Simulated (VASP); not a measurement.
# BN (P6_3mc) in VASP: a series of runs

BN is run at these levels: PBEsol; tasks: single point.

Everything below comes from runs of VASP 6.6.1. Logs are shortened: lines on timing, memory, paths and dates and some standing lists are left out, and cuts for length are marked.

### 1 The cell of the first run

It takes space group P6_3mc (No. 186, hexagonal). The conventional cell has a = 2.531 Å, b = 2.531 Å, c = 4.266 Å, α = 90.00°, β = 90.00°, γ = 120.00°. B (site symmetry 3m) has 4 N at 1.56 to 1.60 Å within 2.1 Å. N (site symmetry 3m) has 4 B at 1.56 to 1.60 Å within 2.1 Å.

### 2 Single point, PBEsol (strained cell)

The input, INCAR:

```
SYSTEM = BN
ALGO = Normal ; EDIFF = 1E-6
ENCUT = 600 ; GGA = PS
GGA_COMPAT = .FALSE. ; ISIF = 2
ISMEAR = 0 ; LASPH = .TRUE.
LCHARG = .FALSE. ; LREAL = .FALSE.
LWAVE = .FALSE. ; NBANDS = 16
NELM = 120 ; PREC = Accurate
SIGMA = 0.02
```

The input, KPOINTS:

```
k-points
0
G
  9 9 6
  0 0 0
```

The input, POSCAR:

```
BN
1.0
    2.5310334579      0.0000000000      0.0000000000
   -1.2655167290      2.1919392724      0.0000000000
    0.0000000000      0.0000000000      4.2656941373
B N
2 2
Direct
    0.3333333333      0.6666666667     -0.0002373567
    0.6666666667      0.3333333333      0.4997626433
    0.3333333333      0.6666666667      0.3742373567
    0.6666666667      0.3333333333      0.8742373567
```

Potentials or basis: VASP PAW PBE potentials, release 64 (B, N).

Command:

```bash
> cat potpaw_PBE.64/B/POTCAR potpaw_PBE.64/N/POTCAR > POTCAR
> mpirun -np 1 vasp_std > vasp.out
```

OUTCAR:

```text
SYSTEM = BN
   EDIFF = 1E-6
   ENCUT = 600
   GGA = PS
   ISIF = 2
   ISMEAR = 0
   LASPH = .TRUE.
   LREAL = .FALSE.
   NELM = 120
   PREC = Accurate

 ion  position               nearest neighbor table
   1  0.333  0.667  1.000-   4 1.56   4 1.56   4 1.56   3 1.60
   2  0.667  0.333  0.500-   3 1.56   3 1.56   3 1.56   4 1.60
   3  0.333  0.667  0.374-   2 1.56   2 1.56   2 1.56   1 1.60
   4  0.667  0.333  0.874-   1 1.56   1 1.56   1 1.56   2 1.60

  LATTYP: Found a hexagonal cell.
 ALAT       =     2.5310334579
 C/A-ratio  =     1.6853566767

  Lattice vectors:

 A1 = (   2.5310334579,   0.0000000000,   0.0000000000)
 A2 = (  -1.2655167290,   2.1919392724,   0.0000000000)
 A3 = (   0.0000000000,   0.0000000000,   4.2656941373)

Analysis of symmetry for initial positions (statically):
=====================================================================
 Subroutine PRICEL returns:
 Original cell was already a primitive cell.

 Routine SETGRP: Setting up the symmetry group for a
 hexagonal supercell.

 Subroutine GETGRP returns: Found 12 space group operations
 (whereof  6 operations were pure point group operations)
 out of a pool of 24 trial point group operations.

The static configuration has the point symmetry C_3v.
 The point group associated with its full space group is C_6v.

Analysis of symmetry for dynamics (positions and initial velocities):
=====================================================================
 Subroutine PRICEL returns:
 Original cell was already a primitive cell.

 Routine SETGRP: Setting up the symmetry group for a
 hexagonal supercell.

 Subroutine GETGRP returns: Found 12 space group operations
 (whereof  6 operations were pure point group operations)
 out of a pool of 24 trial point group operations.

The dynamic configuration has the point symmetry C_3v.
 The point group associated with its full space group is C_6v.

 Subroutine INISYM returns: Found 12 space group operations
 (whereof  6 operations are pure point group operations),
 and found     1 'primitive' translations

----------------------------------------------------------------------------------------

                                     Primitive cell

  volume of cell :      23.6655
[... 85 lines left out ...]
   ISTART =      0    job   : 0-new  1-cont  2-samecut
   ICHARG =      2    charge: 1-file 2-atom 10-const
   ISPIN  =      1    spin polarized calculation?
   LNONCOLLINEAR =      F non collinear calculations
   LSORBIT =      F    spin-orbit coupling
   LASPH  =      T    aspherical Exc in radial PAW
   ENCUT  =  600.0 eV  44.10 Ry    6.64 a.u.   5.06  5.06  8.52*2*pi/ulx,y,z
   NELM   =    120;   NELMIN=  2; NELMDL= -5     # of ELM steps
   EDIFF  = 0.1E-05   stopping-criterion for ELM
   LREAL  =      F    real-space projection
   EDIFFG = 0.1E-04   stopping-criterion for IOM
   NSW    =      0    number of steps for IOM
   IBRION =     -1    ionic relax: 0-MD 1-quasi-New 2-CG
   NFREE  =      0    steps in history (QN), initial steepest desc. (CG)
   ISIF   =      2    stress and relaxation
   ISYM   =      2    0-nonsym 1-usesym 2-fastsym
   POTIM  = 0.5000    time-step for ionic-motion
   TEBEG  =    0.0;   TEEND  =   0.0 temperature during run
   PSTRESS=    0.0 pullay stress
   NELECT =      16.0000    total number of electrons
   NUPDOWN=      -1.0000    fix difference up-down
   EMIN   =  10.00;   EMAX   =-10.00  energy-range for DOS
   EFERMI =   0.00;   METHOD = LEGACY
   ISMEAR =     0;   SIGMA  =   0.02  broadening in eV -4-tet -1-fermi 0-gaus
   EFERMI_NEDOS =   21; number of points for ismear=-14 and -15
   IALGO  =     38    algorithm
   IMIX   =      4    mixing-type and parameters
     AMIX     =   0.40;   BMIX     =  1.00
     AMIX_MAG =   1.60;   BMIX_MAG =  1.00
  volume/ion in A,a.u.               =       5.92        39.93
  Fermi-wavevector in a.u.,A,eV,Ry     =   1.436843  2.715240 28.089488  2.064519
  Thomas-Fermi vector in A             =   2.555987
   LORBIT       =      0    0 simple, 1 ext, 2 COOP (PROOUT), +10 PAW based schemes
   GGA     = PS    functional components
   LHFCALC =     F    Hartree Fock is set to
   AEXX    =    0.0000 exact exchange contribution
   IVDW    =     0    specifies the selected vdW correction
   LEPSILON=     F    determine dielectric tensor
   LRPA    =     F    only Hartree local field effects (RPA)
 non-spin polarized calculation
 Gauss-broadening in eV      SIGMA  =   0.02
  energy-cutoff  :      600.00
  volume of cell :       23.67
 maximum number of plane-waves:       806
   NGX = 11   NGY = 11   NGZ = 17

 number of electron      16.0000001 magnetization

 Free energy of the ion-electron system (eV)
  ---------------------------------------------------
  ext. energy  EPLUGINS =         0.00000000
  ---------------------------------------------------
  free energy    TOTEN  =       -36.61612963 eV

  energy without entropy =      -36.61612963  energy(sigma->0) =      -36.61612963

 E-fermi :   7.6354     XC(G=0): -13.0004

 val. band max:        7.5210018576   @ k =   0.0000   0.0000   0.0000
 cond. band min:      12.4109165586   @ k =   0.3333   0.3333   0.0000
 fundamental gap:      4.8899147009
 Fermi energy:         7.6354315614

 k-point     1 :       0.0000    0.0000    0.0000
  band No.  band energies     occupation
      1     -12.9129      2.00000
      2      -8.8827      2.00000
      3      -3.5367      2.00000
      4       5.5237      2.00000
      5       5.5237      2.00000
      6       7.1662      2.00000
[... 433 lines left out ...]
      3      -1.6346      2.00000
      4      -0.3444      2.00000
      5      -0.3444      2.00000
      6       1.4691      2.00000
[... 8 lines left out ...]
     15      23.4378      0.00000
     16      23.4378      0.00000

 [... further k-points ...]
[... 5 lines left out ...]
  --------------------------------------------------------------------------------------
  -------------------------------------------------------------------------------------
  Total        0.5584008      0.5584008     -2.1014434     -0.0000000      0.0000000      0.0000000
  in kB       37.8042391     37.8042391   -142.2696193     -0.0000000      0.0000000      0.0000000
  external PRESSURE =     -22.2203804 kB  Pullay stress =       0.0000000 kB

 VOLUME and BASIS-vectors are now :
 -----------------------------------------------------------------------------
  energy-cutoff  :      600.00
  volume of cell :       23.67
      direct lattice vectors                 reciprocal lattice vectors
     2.531033458  0.000000000  0.000000000     0.395095528  0.228108509  0.000000000
    -1.265516729  2.191939272  0.000000000     0.000000000  0.456217019  0.000000000
     0.000000000  0.000000000  4.265694137     0.000000000  0.000000000  0.234428435

 POSITION                                       TOTAL-FORCE (eV/Angst)
 -----------------------------------------------------------------------------------
     -0.00000      1.46129      4.26468        -0.000000      0.000000      0.011869
      1.26552      0.73065      2.13183        -0.000000     -0.000000      0.011869
     -0.00000      1.46129      1.59638         0.000000      0.000000     -0.011869
      1.26552      0.73065      3.72923         0.000000      0.000000     -0.011869
 -----------------------------------------------------------------------------------
    total drift:                               -0.000000     -0.000000     -0.000808

  FREE ENERGIE OF THE ION-ELECTRON SYSTEM (eV)
  ---------------------------------------------------
  free  energy   TOTEN  =       -36.6161296271 eV

  energy  without entropy=      -36.6161296271  energy(sigma->0) =      -36.61612963
```

OSZICAR:

```text
N       E                     dE             d eps       ncg     rms          rms(c)
DAV:   1     0.448485101968E+02    0.44849E+02   -0.91315E+03  1536   0.109E+03
DAV:   2    -0.358991950826E+02   -0.80748E+02   -0.75578E+02  2176   0.263E+02
DAV:   3    -0.385117584359E+02   -0.26126E+01   -0.26062E+01  1896   0.436E+01
DAV:   4    -0.385184143609E+02   -0.66559E-02   -0.66556E-02  1784   0.244E+00
DAV:   5    -0.385184311561E+02   -0.16795E-04   -0.16795E-04  1784   0.115E-01    0.924E+00
DAV:   6    -0.368159172475E+02    0.17025E+01   -0.20239E+00  1944   0.136E+01    0.444E+00
DAV:   7    -0.366572154072E+02    0.15870E+00   -0.29895E-01  1960   0.443E+00    0.265E+00
DAV:   8    -0.366172819209E+02    0.39933E-01   -0.50405E-02  1896   0.175E+00    0.246E-01
DAV:   9    -0.366160481751E+02    0.12337E-02   -0.21634E-03  1768   0.563E-01    0.128E-01
DAV:  10    -0.366161284782E+02   -0.80303E-04   -0.28618E-04  1928   0.143E-01    0.209E-02
DAV:  11    -0.366161288203E+02   -0.34212E-06   -0.19941E-05  1896   0.431E-02    0.115E-02
DAV:  12    -0.366161296271E+02   -0.80677E-06   -0.25206E-06  1608   0.164E-02
   1 F= -.36616130E+02 E0= -.36616130E+02  d E =-.281824E-18
```

It took 29 s on 1 thread of Intel Xeon 8259CL, shared host; peak memory 0.14 GiB.

What came out:

```
Free energy            : -36.6161 eV
Pressure               : -2.2 GPa
Largest force          : 0.012 eV/Å
Band gap on the k mesh : 4.89 eV (least direct gap 7.91 eV)
```

Forces in eV/Å, atoms in the order of the input:
```
B    0.000  0.000  0.012
B    0.000  0.000  0.012
N    0.000  0.000 -0.012
N    0.000  0.000 -0.012
```

Caveat: the cell differs from its parent crystal (strained cell); the stress differs along the axes, from -14 to 4 GPa; the PAW data sets were made with another functional, which shifts forces and pressure a little. A k mesh can miss the band edges.

### 3 Single point, PBEsol (strained cell)

The input, INCAR:

```
SYSTEM = BN
PREC = Accurate ; ENCUT = 600
EDIFF = 1E-6 ; ISMEAR = 0
SIGMA = 0.02 ; LREAL = .FALSE.
LASPH = .TRUE. ; NELM = 120
ALGO = Normal ; ISIF = 2
LWAVE = .FALSE. ; LCHARG = .FALSE.
GGA = PS ; NBANDS = 16
GGA_COMPAT = .FALSE.
```

The input, KPOINTS:

```
regular mesh
0
G
  9 9 6
  0 0 0
```

The input, POSCAR:

```
BN
1.0
    2.5392380114      0.0000000000      0.0000000000
   -1.2696190057      2.1990446241      0.0000000000
    0.0000000000      0.0000000000      4.2656941373
B N
2 2
Direct
    0.3333333333      0.6666666667     -0.0002814119
    0.6666666667      0.3333333333      0.4997185881
    0.3333333333      0.6666666667      0.3742814119
    0.6666666667      0.3333333333      0.8742814119
```

Potentials or basis: VASP PAW PBE potentials, release 64 (B, N).

Command:

```bash
> cat potpaw_PBE.64/B/POTCAR potpaw_PBE.64/N/POTCAR > POTCAR
> mpirun -np 1 vasp_std > vasp.out
```

Wall time 27 s (1 thread of Intel Xeon 8259CL, shared host); peak memory 0.14 GiB.

It converged, with:

```
Free energy            : -36.6186 eV
Pressure               : -4.7 GPa
Largest force          : 0.010 eV/Å
Band gap on the k mesh : 4.92 eV (least direct gap 7.98 eV)
```

Forces on the atoms (eV/Å):
```
B    0.000  0.000  0.010
B    0.000  0.000  0.010
N    0.000  0.000 -0.010
N    0.000  0.000 -0.010
```

Stress tensor (GPa, compression positive):
```
  0.22   0.00   0.00
  0.00   0.22   0.00
  0.00   0.00 -14.50
```

Levels at points of the mesh, in eV from the valence-band top:
| k point | band 4 | band 5 | band 6 | band 7 | band 8 | band 9 | band 10 | band 11 | band 12 | band 13 |
| --- | --- | --- | --- | --- | --- | --- | --- | --- | --- | --- |
| (0.00, 0.00, 0.00) | -2.01 | -2.01 | -0.33 | 0.00 | 0.00 | 7.98 | 8.42 | 8.42 | 9.68 | 10.76 |
| (0.00, 0.00, 0.50) | -5.87 | -1.11 | -1.11 | -1.11 | -1.11 | 9.55 | 9.55 | 9.92 | 9.92 | 9.92 |

Caveat: the cell differs from its parent crystal (strained cell); the stress differs along the axes, from -14 to 0 GPa; the PAW data sets were made with another functional, which shifts forces and pressure a little.
